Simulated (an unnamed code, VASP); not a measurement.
**Two plane-wave programs on In**

```
In
1.0
     0.00000    3.09702    3.09702
     3.09702    0.00000    3.09702
     3.09702    3.09702    0.00000
In
2
Direct
  0.12500 0.12500 0.12500
  0.87500 0.87500 0.87500
```

Alike in both runs: task single point; functional LDA; k mesh 10 × 10 × 10; occupations fermi-dirac, width 0.1 eV; no spin polarisation.

|  | VASP | unnamed code |
| --- | --- | --- |
| version | VASP 6.6.1 | unnamed code |
| potentials or method | VASP PAW LDA potentials, release 64 (In_d), cutoff 520 eV | plane waves (420 eV) with PAW, scalar-relativistic |
| valence electrons in the cell | 26 | 26 |

```csv
,VASP,unnamed code,unnamed code less VASP
pressure (GPa),5.8,5.7,-0.09
```

LDA's correlation is that of Perdew and Zunger in VASP and of Perdew and Wang (1992) in the unnamed code.
